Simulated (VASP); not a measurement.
# InPd (P4mm) in VASP: single point with LDA

Aim: the single point of InPd with LDA.

All numbers are computed with VASP 6.6.1; they aren't measurements. Logs are shortened: lines on timing, memory, paths and dates and some standing lists are left out, and cuts for length are marked.

## Step 1: The cell of the first run

The structure is tetragonal, space group P4mm (No. 99). The conventional cell has a = 3.272 Å, b = 3.272 Å, c = 3.272 Å, α = 90.00°, β = 90.00°, γ = 90.00°. Within 3.7 Å of In (site symmetry 4mm) lie 8 Pd at 2.82 to 2.85 Å and 6 In at 3.27 Å. Within 3.7 Å of Pd (site symmetry 4mm) lie 8 In at 2.82 to 2.85 Å and 6 Pd at 3.27 Å.

## Step 2: Single point, LDA (atom 1 (In) moved by [0.0, 0.0, 0.03] A)

INCAR

```
ALGO     = Normal         # electronic algorithm
EDIFF    = 1E-6           # SCF threshold, eV
ENCUT    = 520            # plane-wave cutoff, eV
GGA      = CA             # functional
ISIF     = 2              # what is computed and relaxed
ISMEAR   = -1             # smearing method
LASPH    = T              # aspherical terms in the spheres
LCHARG   = T              # write CHGCAR
LELF     = T              # ELF
LREAL    = F              # projectors in reciprocal space
LVHAR    = T            
LWAVE    = F              # write WAVECAR
NBANDS   = 18             # bands
NELM     = 60             # most SCF steps
PREC     = Accurate       # precision mode
SIGMA    = 0.03           # smearing width, eV
```

KPOINTS

```
k-points
0
Gamma
  13 13 13
```

POSCAR

```
InPd
1.0
    3.2718847800      0.0000000000      0.0000000000
    0.0000000000      3.2718847800      0.0000000000
    0.0000000000      0.0000000000      3.2718847800
In Pd
1 1
Direct
    0.0000000000      0.0000000000      0.0091690270
    0.5000000000      0.5000000000      0.5000000000
```

Potentials or basis: VASP PAW LDA potentials, release 64 (In_d, Pd).

Launch:

```
> cat potpaw_LDA.64/In_d/POTCAR potpaw_LDA.64/Pd/POTCAR > POTCAR
> mpirun -np 1 vasp_std > vasp.out
```

OUTCAR:

```text
EDIFF = 1E-6
   ENCUT = 520
   GGA = CA
   ISIF = 2
   ISMEAR = -1
   LASPH = T
   LREAL = F
   NELM = 60
   PREC = Accurate

 ion  position               nearest neighbor table
   1  0.000  0.000  0.009-   2 2.82   2 2.82   2 2.82   2 2.82   2 2.85   2 2.85   2 2.85   2 2.85

   2  0.500  0.500  0.500-   1 2.82   1 2.82   1 2.82   1 2.82   1 2.85   1 2.85   1 2.85   1 2.85

  LATTYP: Found a simple cubic cell.
 ALAT       =     3.2718847800

  Lattice vectors:

 A1 = (   3.2718847800,   0.0000000000,   0.0000000000)
 A2 = (   0.0000000000,   3.2718847800,   0.0000000000)
 A3 = (   0.0000000000,   0.0000000000,   3.2718847800)

Analysis of symmetry for initial positions (statically):
=====================================================================
 Subroutine PRICEL returns:
 Original cell was already a primitive cell.

 Routine SETGRP: Setting up the symmetry group for a
 simple cubic supercell.

 Subroutine GETGRP returns: Found  8 space group operations
 (whereof  8 operations were pure point group operations)
 out of a pool of 48 trial point group operations.

The static configuration has the point symmetry C_4v.

Analysis of symmetry for dynamics (positions and initial velocities):
=====================================================================
 Subroutine PRICEL returns:
 Original cell was already a primitive cell.

 Routine SETGRP: Setting up the symmetry group for a
 simple cubic supercell.

 Subroutine GETGRP returns: Found  8 space group operations
 (whereof  8 operations were pure point group operations)
 out of a pool of 48 trial point group operations.

The dynamic configuration has the point symmetry C_4v.

 Subroutine INISYM returns: Found  8 space group operations
 (whereof  8 operations are pure point group operations),
 and found     1 'primitive' translations

----------------------------------------------------------------------------------------

                                     Primitive cell

  volume of cell :      35.0263

  direct lattice vectors                    reciprocal lattice vectors
     3.271884780  0.000000000  0.000000000     0.305634234  0.000000000  0.000000000
     0.000000000  3.271884780  0.000000000     0.000000000  0.305634234  0.000000000
     0.000000000  0.000000000  3.271884780     0.000000000  0.000000000  0.305634234

  length of vectors
     3.271884780  3.271884780  3.271884780     0.305634234  0.305634234  0.305634234

  position of ions in fractional coordinates (direct lattice)
     0.000000000  0.000000000  0.009169027
     0.500000000  0.500000000  0.500000000

  ion indices of the primitive-cell ions
   primitive index   ion index
                 1           1
                 2           2

----------------------------------------------------------------------------------------

 KPOINTS: k-points

Automatic generation of k-mesh.
 Grid dimensions read from file:
 generate k-points for:   13   13   13

 Generating k-lattice:

  Cartesian coordinates                     Fractional coordinates (reciprocal lattice)
     0.023510326  0.000000000  0.000000000     0.076923077  0.000000000  0.000000000
     0.000000000  0.023510326  0.000000000     0.000000000  0.076923077  0.000000000
     0.000000000  0.000000000  0.023510326     0.000000000  0.000000000  0.076923077

  Length of vectors
     0.023510326  0.023510326  0.023510326

  Shift w.r.t. Gamma in fractional coordinates (k-lattice)
     0.000000000  0.000000000  0.000000000

 Subroutine IBZKPT returns following result:
 ===========================================

 Found    196 irreducible k-points:

 Following reciprocal coordinates:
            Coordinates               Weight
  0.000000  0.000000  0.000000      1.000000
  0.076923  0.000000  0.000000      4.000000
  0.000000  0.000000  0.076923      2.000000
  0.153846  0.000000  0.000000      4.000000
  0.000000  0.000000  0.153846      2.000000
  0.230769  0.000000  0.000000      4.000000
[... 16 lines left out ...]
  0.000000  0.307692  0.076923      8.000000
  0.076923  0.000000  0.307692      8.000000
 [... further k-points ...]
   k-points           NKPTS =    196   k-points in BZ     NKDIM =    196   number of bands    NBANDS=     18
   number of dos      NEDOS =    301   number of ions     NIONS =      2
   total plane-waves  NPLWV =  13824
   dimension x,y,z NGX =    24 NGY =   24 NGZ =   24
   dimension x,y,z NGXF=    48 NGYF=   48 NGZF=   48
   ions per type =               1   1
   NGX,Y,Z   is equivalent  to a cutoff of  12.19, 12.19, 12.19 a.u.
   NGXF,Y,Z  is equivalent  to a cutoff of  24.39, 24.39, 24.39 a.u.
 SYSTEM =  unknown system
   PREC   = accura    normal or accurate (medium, high low for compatibility)
   ISTART =      0    job   : 0-new  1-cont  2-samecut
   ICHARG =      2    charge: 1-file 2-atom 10-const
   ISPIN  =      1    spin polarized calculation?
   LNONCOLLINEAR =      F non collinear calculations
   LSORBIT =      F    spin-orbit coupling
   LASPH  =      T    aspherical Exc in radial PAW
   ENCUT  =  520.0 eV  38.22 Ry    6.18 a.u.   6.08  6.08  6.08*2*pi/ulx,y,z
   NELM   =     60;   NELMIN=  2; NELMDL= -5     # of ELM steps
   EDIFF  = 0.1E-05   stopping-criterion for ELM
   LREAL  =      F    real-space projection
   EDIFFG = 0.1E-04   stopping-criterion for IOM
   NSW    =      0    number of steps for IOM
   IBRION =     -1    ionic relax: 0-MD 1-quasi-New 2-CG
   NFREE  =      0    steps in history (QN), initial steepest desc. (CG)
   ISIF   =      2    stress and relaxation
   ISYM   =      2    0-nonsym 1-usesym 2-fastsym
   POTIM  = 0.5000    time-step for ionic-motion
   TEBEG  =    0.0;   TEEND  =   0.0 temperature during run
   PSTRESS=    0.0 pullay stress
   NELECT =      23.0000    total number of electrons
   NUPDOWN=      -1.0000    fix difference up-down
   EMIN   =  10.00;   EMAX   =-10.00  energy-range for DOS
   EFERMI =   0.00;   METHOD = LEGACY
   ISMEAR =    -1;   SIGMA  =   0.03  broadening in eV -4-tet -1-fermi 0-gaus
   EFERMI_NEDOS =   21; number of points for ismear=-14 and -15
   IALGO  =     38    algorithm
   IMIX   =      4    mixing-type and parameters
     AMIX     =   0.40;   BMIX     =  1.00
     AMIX_MAG =   1.60;   BMIX_MAG =  1.00
  volume/ion in A,a.u.               =      17.51       118.18
  Fermi-wavevector in a.u.,A,eV,Ry     =   1.422938  2.688964 27.548447  2.024754
  Thomas-Fermi vector in A             =   2.543589
   LORBIT       =      0    0 simple, 1 ext, 2 COOP (PROOUT), +10 PAW based schemes
   GGA     = CA    functional components
   LHFCALC =     F    Hartree Fock is set to
   AEXX    =    0.0000 exact exchange contribution
   IVDW    =     0    specifies the selected vdW correction
   LEPSILON=     F    determine dielectric tensor
   LRPA    =     F    only Hartree local field effects (RPA)
 non-spin polarized calculation
  energy-cutoff  :      520.00
  volume of cell :       35.03
 maximum number of plane-waves:       957
   NGX = 13   NGY = 13   NGZ = 13

 number of electron      22.9999999 magnetization

 Free energy of the ion-electron system (eV)
  ---------------------------------------------------
  ext. energy  EPLUGINS =         0.00000000
  ---------------------------------------------------
  free energy    TOTEN  =       -10.76260989 eV

  energy without entropy =      -10.75947055  energy(sigma->0) =      -10.76104022

 E-fermi :  10.2822     XC(G=0): -12.5382

 val. band max:       10.2592860614   @ k =   0.1538   0.0000   0.3077
 cond. band min:      10.3130701199   @ k =   0.1538   0.3846   0.3077
 fundamental gap:      0.0537840585
 Fermi energy:        10.2821911831

 k-point     1 :       0.0000    0.0000    0.0000
  band No.  band energies     occupation
      1      -4.6434      2.00000
      2      -4.6433      2.00000
      3      -4.2312      2.00000
      4      -4.2309      2.00000
      5      -4.2309      2.00000
      6       0.1169      2.00000
[... 10 lines left out ...]
     17      20.9291      0.00000
     18      26.2658      0.00000

 k-point     2 :       0.0769    0.0000    0.0000
  band No.  band energies     occupation
      1      -4.6399      2.00000
      2      -4.6228      2.00000
      3      -4.2374      2.00000
      4      -4.2372      2.00000
      5      -4.2290      2.00000
      6       0.2109      2.00000
[... 10 lines left out ...]
     17      21.4256      0.00000
     18      26.0632      0.00000

 k-point     3 :       0.0000    0.0000    0.0769
  band No.  band energies     occupation
      1      -4.6400      2.00000
      2      -4.6228      2.00000
      3      -4.2372      2.00000
      4      -4.2372      2.00000
      5      -4.2293      2.00000
      6       0.2109      2.00000
[... 10 lines left out ...]
     17      21.4211      0.00000
     18      26.0516      0.00000

 k-point     4 :       0.1538    0.0000    0.0000
  band No.  band energies     occupation
      1      -4.6305      2.00000
      2      -4.5662      2.00000
      3      -4.2546      2.00000
      4      -4.2544      2.00000
      5      -4.2238      2.00000
      6       0.4924      2.00000
[... 10 lines left out ...]
     17      23.0380      0.00000
     18      25.5554      0.00000

 k-point     5 :       0.0000    0.0000    0.1538
  band No.  band energies     occupation
      1      -4.6305      2.00000
      2      -4.5662      2.00000
      3      -4.2544      2.00000
      4      -4.2544      2.00000
      5      -4.2240      2.00000
      6       0.4923      2.00000
[... 10 lines left out ...]
     17      23.0330      0.00000
     18      25.5565      0.00000

 k-point     6 :       0.2308    0.0000    0.0000
  band No.  band energies     occupation
      1      -4.6173      2.00000
      2      -4.4865      2.00000
      3      -4.2788      2.00000
      4      -4.2787      2.00000
      5      -4.2164      2.00000
      6       0.9588      2.00000
[... 10 lines left out ...]
     17      25.0403      0.00000
     18      25.3629      0.00000

 k-point     7 :       0.0000    0.0000    0.2308
  band No.  band energies     occupation
      1      -4.6173      2.00000
      2      -4.4866      2.00000
      3      -4.2786      2.00000
      4      -4.2786      2.00000
      5      -4.2166      2.00000
      6       0.9586      2.00000
[... 10 lines left out ...]
     17      25.0541      0.00000
     18      25.2519      0.00000

 k-point     8 :       0.3077    0.0000    0.0000
  band No.  band energies     occupation
      1      -4.6032      2.00000
      2      -4.4025      2.00000
      3      -4.3044      2.00000
      4      -4.3042      2.00000
      5      -4.2086      2.00000
      6       1.6029      2.00000
[... 10 lines left out ...]
     17      24.1355      0.00000
     18      24.1912      0.00000
[... 229 lines left out ...]
     17      23.8768      0.00000
     18      25.2449      0.00000

 k-point    20 :       0.0000    0.2308    0.0769
  band No.  band energies     occupation
      1      -4.6028      2.00000
      2      -4.4777      2.00000
      3      -4.2893      2.00000
      4      -4.2797      2.00000
      5      -4.2235      2.00000
      6       1.0483      2.00000
[... 10 lines left out ...]
     17      23.8814      0.00000
     18      25.2090      0.00000

 k-point    21 :       0.0769    0.0000    0.2308
  band No.  band energies     occupation
      1      -4.6028      2.00000
      2      -4.4778      2.00000
      3      -4.2893      2.00000
      4      -4.2795      2.00000
      5      -4.2236      2.00000
      6       1.0482      2.00000
[... 10 lines left out ...]
     17      23.8771      0.00000
     18      25.2059      0.00000

 k-point    22 :       0.3077    0.0769    0.0000
  band No.  band energies     occupation
      1      -4.5891      2.00000
      2      -4.3935      2.00000
      3      -4.3172      2.00000
      4      -4.3055      2.00000
      5      -4.2170      2.00000
      6       1.6868      2.00000
[... 10 lines left out ...]
     17      22.6059      0.00000
     18      24.1928      0.00000

 k-point    23 :       0.0000    0.3077    0.0769
  band No.  band energies     occupation
      1      -4.5891      2.00000
      2      -4.3935      2.00000
      3      -4.3171      2.00000
      4      -4.3057      2.00000
      5      -4.2170      2.00000
      6       1.6868      2.00000
[... 10 lines left out ...]
     17      22.6176      0.00000
     18      24.1914      0.00000

 k-point    24 :       0.0769    0.0000    0.3077
  band No.  band energies     occupation
      1      -4.5890      2.00000
      2      -4.3936      2.00000
      3      -4.3170      2.00000
      4      -4.3055      2.00000
      5      -4.2172      2.00000
      6       1.6866      2.00000
[... 10 lines left out ...]
     17      22.6097      0.00000
     18      24.1922      0.00000

 [... further k-points ...]

------------------------ aborting loop because EDIFF is reached ----------------------------------------

  FORCE on cell =-STRESS in cart. coord.  units (eV):
  Direction    XX          YY          ZZ          XY          YZ          ZX
  --------------------------------------------------------------------------------------
  -------------------------------------------------------------------------------------
  Total       -1.4218733     -1.4218733     -1.4288601      0.0000000      0.0000000      0.0000000
  in kB      -65.0395409    -65.0395409    -65.3591334      0.0000000      0.0000000      0.0000000
  external PRESSURE =     -65.1460717 kB  Pullay stress =       0.0000000 kB

 VOLUME and BASIS-vectors are now :
 -----------------------------------------------------------------------------
  energy-cutoff  :      520.00
  volume of cell :       35.03
      direct lattice vectors                 reciprocal lattice vectors
     3.271884780  0.000000000  0.000000000     0.305634234  0.000000000  0.000000000
     0.000000000  3.271884780  0.000000000     0.000000000  0.305634234  0.000000000
     0.000000000  0.000000000  3.271884780     0.000000000  0.000000000  0.305634234

 POSITION                                       TOTAL-FORCE (eV/Angst)
 -----------------------------------------------------------------------------------
      0.00000      0.00000      0.03000         0.000000      0.000000     -0.100691
      1.63594      1.63594      1.63594         0.000000     -0.000000      0.100691
 -----------------------------------------------------------------------------------
    total drift:                                0.000000      0.000000     -0.000003

  FREE ENERGIE OF THE ION-ELECTRON SYSTEM (eV)
  ---------------------------------------------------
  free  energy   TOTEN  =       -10.7626098872 eV

  energy  without entropy=      -10.7594705547  energy(sigma->0) =      -10.76104022
```

Wall time 71 s (1 thread of Intel Xeon Platinum 8259CL at 2.50GHz (Skylake/Cascade Lake), shared host); peak memory 0.23 GiB.

Results:

```yaml
Free_energy: -10.7626 eV
Pressure: -6.5 GPa
Largest_force: 0.101 eV/Å
Band_gap_on_the_k_mesh: zero (an odd number of electrons rules out a gap without spin polarisation)
```

Forces on the atoms (eV/Å):
```
In   0.000  0.000 -0.101
Pd   0.000  0.000  0.101
```

Levels at points of the mesh, in eV from the Fermi level:
```
           k point  band 9  band 10  band 11  band 12  band 13  band 14  band 15  band 16
(0.00, 0.00, 0.00)   -2.33    -2.33    -2.33     4.08     4.08     4.09     9.21    10.64
```

Caveat: the cell differs from its parent crystal (atom 1 (In) moved by [0.0, 0.0, 0.03] A); the cell stands under tension; spin-orbit coupling is left out, which moves the levels of the heavy elements.

The gap in the log of VASP goes by the Fermi energy; the results here count the filled bands.